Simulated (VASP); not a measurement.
Input of a VASP 6.6.1 run:

File INCAR:

```
SYSTEM = FeSi
ALGO     = Normal         ! electronic algorithm
EDIFF    = 1E-6           ! SCF threshold, eV
ENCUT    = 600            ! plane-wave cutoff, eV
GGA      = PE             ! functional
GGA_COMPAT= .FALSE.      
ISIF     = 2              ! what is computed and relaxed
ISMEAR   = 0              ! smearing method
LASPH    = .TRUE.         ! aspherical terms in the spheres
LCHARG   = .FALSE.        ! write CHGCAR
LREAL    = .FALSE.        ! projectors in reciprocal space
LWAVE    = .FALSE.        ! write WAVECAR
NBANDS   = 34             ! bands
NELM     = 120            ! most SCF steps
PREC     = Accurate       ! precision mode
SIGMA    = 0.05           ! smearing width, eV
```

KPOINTS

```
k-points
0
G
  8 8 8
  0 0 0
```

File POSCAR:

```
FeSi
1.0
    4.4880000000      0.0000000000      0.0000000000
    0.0000000000      4.4880000000      0.0000000000
    0.0000000000      0.0000000000      4.4880000000
Fe Si
4 4
Direct
    0.1346604143      0.1346604143      0.1346604143
    0.3653395857      0.8653395857      0.6346604143
    0.6346604143      0.3653395857      0.8653395857
    0.8653395857      0.6346604143      0.3653395857
    0.8401298048      0.8401298048      0.8401298048
    0.6598701952      0.1598701952      0.3401298048
    0.3401298048      0.6598701952      0.1598701952
    0.1598701952      0.3401298048      0.6598701952
```

Potentials or basis: VASP PAW PBE potentials, release 64 (Fe, Si).

Launch:

```console
$ cat potpaw_PBE.64/Fe/POTCAR potpaw_PBE.64/Si/POTCAR > POTCAR
$ mpirun -np 1 vasp_std > vasp.out
```

Predict the largest force.

0.033 eV/Å.

Predict the band gap on the k mesh.

0.16 eV (least direct gap 0.17 eV).

Estimate the pressure.

-5.4 GPa.

Forces in eV/Å, atoms in the order of the input:
```
Fe   0.019  0.019  0.019
Fe  -0.019 -0.019  0.019
Fe   0.019 -0.019 -0.019
Fe  -0.019  0.019 -0.019
Si   0.002  0.002  0.002
Si  -0.002 -0.002  0.002
Si   0.002 -0.002 -0.002
Si  -0.002  0.002 -0.002
```

Caveat: the cell stands under tension. Spin polarisation is off, so any magnetic state and its effect on volume and gap are missing.

Time and hardware: the PBE single point behind this (8 atoms in its input) took 4.2 min of wall time on one MPI rank of Intel Xeon 8481C. The host was shared with other jobs.
